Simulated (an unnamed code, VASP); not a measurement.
# Two plane-wave programs on Ge

File POSCAR:

```
Ge
1.0
    0.0000000000     -2.0983605200     -2.0983605200
    0.0000000000      2.0983605200     -2.0983605200
    4.1967210500      0.0000000000      0.0000000000
Ge
2
Direct
    0.5554013700      0.4948906800      0.5484903900
    0.9445986300      0.0051093200      0.9515096100
```

File INCAR.step1:

```
  PREC = Accurate
  ENCUT = 520
  EDIFF = 1E-5
  ISMEAR = -1
  SIGMA = 0.05
  LREAL = False
  LASPH = True
  NELM = 100
  ALGO = Normal
  ISIF = 2
  LWAVE = True
  GGA = PE
  NBANDS = 21
```

Contents of INCAR.step2:

```
  PREC = Accurate
  ENCUT = 520
  EDIFF = 1E-6
  ISMEAR = -1
  SIGMA = 0.05
  LREAL = False
  LASPH = True
  NELM = 100
  ALGO = Normal
  ISIF = 2
  LWAVE = False
  LCHARG = True
  GGA = PE
  LHFCALC = True
  AEXX = 0.25
  HFSCREEN = 0.15
  PRECFOCK = Normal
  LELF = True
  LVHAR = True
  ISTART = 1
  NBANDS = 21
```

KPOINTS

```
Automatic mesh
0
Gamma
  5 5 3
```

Contents of input:

```
crystal:
  lattice:
    - [0.0, -2.09836052, -2.09836052]
    - [0.0, 2.09836052, -2.09836052]
    - [4.19672105, 0.0, 0.0]
  atoms:
    - { symbol: Ge, position: [0.55540137, 0.49489068, 0.54849039] }
    - { symbol: Ge, position: [0.94459863, 0.00510932, 0.95150961] }
hamiltonian:
  xc:
    exchange: pbe
    correlation: pbe
    exx: { coeff: 0.25, omega: 0.15 }
  pseudopotentials: { kind: paw }
kpoints:
  mp_grid: { grid: [5, 5, 3] }
scf:
  occupations: { method: fermi_dirac, width: 0.05 }
output:
  forces: true
  stress: true
  eigenvalues: true
```

Alike in both runs: task single point; functional PBE-based screened hybrid with a share of 0.25 of exact exchange and HFSCREEN = 0.15; k mesh 5 × 5 × 3; occupations fermi-dirac, width 0.05 eV; no spin polarisation.

|  | VASP | unnamed code |
| --- | --- | --- |
| version | VASP 6.6.1 | unnamed code |
| potentials or method | VASP PAW PBE potentials, release 64 (Ge_d) | unnamed-code PAW |
| plane-wave cutoff (eV) | 520 | 420 |
| valence electrons in the cell | 28 | 28 |

The unnamed code gave:

- gap on the k mesh at the Fermi level (eV): none
- pressure (GPa): 6.6
- traceless stress, the component that is largest in VASP (GPa): -4.41
- rms of the force components (eV/Å): 0.805

Task: What did VASP give for the same quantities?

Result: gap on the k mesh at the Fermi level (eV): none; pressure (GPa): 6.7; traceless stress, the component that is largest in VASP (GPa): -4.42; rms of the force components (eV/Å): 0.813.

VASP's potentials were made for PBE, not for PBE-based screened hybrid. Atom by atom the forces differ by 0.008 eV/Å (rms over components). A gap of «none» marks a metal or a gap that the smearing closes. The functional is the same, so the differences come from potentials, cutoffs and numerics.

The k mesh is coarse, so the values compare programs but aren't converged.

Run times:

|  | VASP | unnamed code |
| --- | --- | --- |
| wall time | not given | 28 s |
| run on | 1 core | 2 threads |
| processor | virtual AMD Turin | AMD EPYC 7R13 (Zen 3) |
| GPUs | none | 1 NVIDIA H100 GPU |
| launch command | `mpirun -np 1 vasp_std > vasp.out` | not recorded |

Each time is that of a single run on a shared host, so it is rough. A time includes anything else that the run computed. The unnamed code was a development build.
